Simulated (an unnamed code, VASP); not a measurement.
# CrO2 in VASP and in the unnamed code

File INCAR:

```
SYSTEM = CrO2
  PREC = Accurate
  ENCUT = 700
  EDIFF = 1E-6
  ISMEAR = 0
  SIGMA = 0.1
  LREAL = .FALSE.
  LASPH = .TRUE.
  NELM = 200
  ALGO = Normal
  ISIF = 2
  LWAVE = .FALSE.
  LCHARG = .FALSE.
  ISPIN = 2
  MAGMOM = 3 3 0 0 0 0
  LORBIT = 11
  LMAXMIX = 4
  GGA = PE
  NBANDS = 39
  GGA_COMPAT = .FALSE.
```

KPOINTS

```
Automatic mesh
0
G
  6 6 4
  0 0 0
```

The input POSCAR:

```
CrO2
1.0
    3.2941273656      0.0000000000      0.0000000000
    0.0000000000      3.2941273656      0.0000000000
    0.0000000000      0.0000000000      5.0261848156
Cr O
2 4
Direct
    0.0000000000      0.5000000000      0.7000000000
    0.5000000000      0.0000000000      0.3000000000
    0.0000000000      0.0000000000      0.0000000000
    0.5000000000      0.5000000000      0.0000000000
    0.0000000000      0.5000000000      0.2700000000
    0.5000000000      0.0000000000      0.7300000000
```

Input for the unnamed code:

```yaml
crystal:
  lattice:
    - [3.2941273656, 0.0, 0.0]
    - [0.0, 3.2941273656, 0.0]
    - [0.0, 0.0, 5.0261848156]
  atoms:
    - { symbol: Cr, position: [0.0, 0.5, 0.7], spin: 3.0 }
    - { symbol: Cr, position: [0.5, 0.0, 0.3], spin: 3.0 }
    - { symbol: O, position: [0.0, 0.0, 0.0] }
    - { symbol: O, position: [0.5, 0.5, 0.0] }
    - { symbol: O, position: [0.0, 0.5, 0.27] }
    - { symbol: O, position: [0.5, 0.0, 0.73] }
basis:
  ecutwfc: 420
kpoints:
  mp_grid: { grid: [6, 6, 4] }
hamiltonian:
  xc: pbe
scf:
  occupations: { method: gaussian, width: 0.1 }
  lower_state_search: "off"
output:
  forces: true
  stress: true
  eigenvalues: true
  populations: true
magnetization:
  spin_polarized: true
```

Alike in both runs: task single point; functional PBE; k mesh 6 × 6 × 4; occupations gaussian, width 0.1 eV; collinear spin.

|  | VASP | unnamed code |
| --- | --- | --- |
| version | VASP 6.6.1 | unnamed code |
| potentials or method | VASP PAW PBE potentials, release 64 (Cr_sv, O) | scalar-relativistic, plane waves, PAW |
| plane-wave cutoff (eV) | 700 | 420 |
| valence electrons in the cell | 52 | 52 |

The unnamed code gave:

* gap on the k mesh at the Fermi level (eV): none
* pressure (GPa): 0.4
* traceless stress, the component that is largest in VASP (GPa): -9.92
* rms of the force components (eV/Å): 2.631
* net moment per atom (μB): 0.67
* size of the moment on the site where the two differ most (μB): 2.58

Task: Estimate VASP's values.

Result: gap on the k mesh at the Fermi level (eV): none; pressure (GPa): -0.3; traceless stress, the component that is largest in VASP (GPa): -9.90; rms of the force components (eV/Å): 2.630; net moment per atom (μB): 0.67; size of the moment on the site where the two differ most (μB): 2.69.

Site moments also hang on the region over which each program counts them. Atom by atom the forces differ by 0.006 eV/Å (rms over components). A gap of «none» marks a metal or a gap that the smearing closes.

Run times:

|  | VASP | unnamed code |
| --- | --- | --- |
| wall time | not given | 3.6 s |
| run on | 1 core | 1 thread |
| processor | AMD EPYC 9R45 (Zen 5) | AMD EPYC 9B45 (Zen 5) |
| launch command | `mpirun -np 1 vasp_std > vasp.out` | `dft run input.yaml --threads 1 --pin off --max-ram 2560MiB --backend cpu --events-out ev --progress --plain --runs-dir out` |

Each run was timed once on a host shared with other jobs, which can slow it. A time includes anything else that the run computed. The unnamed code was a development build. These times show the scale of the cost.
